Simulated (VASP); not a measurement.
Write the native input for VASP 6.6.1 that does the following.

- Task: single point
- Functional: PBE
- Dispersion: D3(BJ)
- Potentials or basis: VASP PAW PBE potentials, release 64 (In_d, Sb)
- Cutoff: 400 eV
- k mesh: 9 × 9 × 1
- Occupations: gaussian, width 0.02 eV
- Spin: no spin polarisation
- Dipole correction: yes
- Further INCAR settings: ALGO = Normal; EDIFF = 1e-06; NBANDS = 16; NELMDL = -8

The structure of InSb lies in POSCAR:

```
InSb
1.0
    4.7280000000      0.0000000000      0.0000000000
   -2.3640000000      4.0945681091      0.0000000000
    0.0000000000      0.0000000000     28.0000000000
In Sb
1 1
Direct
    0.3333333333      0.6666666667      0.5029642857
    0.6666666667      0.3333333333      0.4970357143
```

These files were run (other wordings do the same):

INCAR

```
SYSTEM = InSb
  PREC = Accurate
  ENCUT = 400
  EDIFF = 1E-6
  ISMEAR = 0
  SIGMA = 0.02
  LREAL = .FALSE.
  LASPH = .TRUE.
  NELM = 120
  ALGO = Normal
  ISIF = 2
  LWAVE = .FALSE.
  LCHARG = .TRUE.
  LDIPOL = .TRUE.
  IDIPOL = 3
  DIPOL = 0.5 0.5 0.500
  GGA = PE
  IVDW = 12
  LELF = .TRUE.
  LVHAR = .TRUE.
  LVACPOTAV = .TRUE.
  NBANDS = 16
  GGA_COMPAT = .FALSE.
  NELMDL = -8
```

KPOINTS

```
regular mesh
0
G
  9 9 1
  0 0 0
```

Potentials or basis: VASP PAW PBE potentials, release 64 (In_d, Sb).

Command:

```bash
$ cat potpaw_PBE.64/In_d/POTCAR potpaw_PBE.64/Sb/POTCAR > POTCAR
$ mpirun -np 1 vasp_std > vasp.out
```

It gave:

The largest force is 0.233 eV/Å, the band gap on the k mesh is zero (bands 9 and 10 overlap by 0.72 eV) and the dispersion energy per atom is -0.136 eV. The work function of the upper face is 4.75 eV and the work function of the lower face is 4.91 eV.

Caveat: spin-orbit coupling is left out, which moves the levels of the heavy elements.

Run time: 2.5 min on 1 thread of Intel Xeon 8481C, with other jobs on the host, peak memory 0.49 GiB.
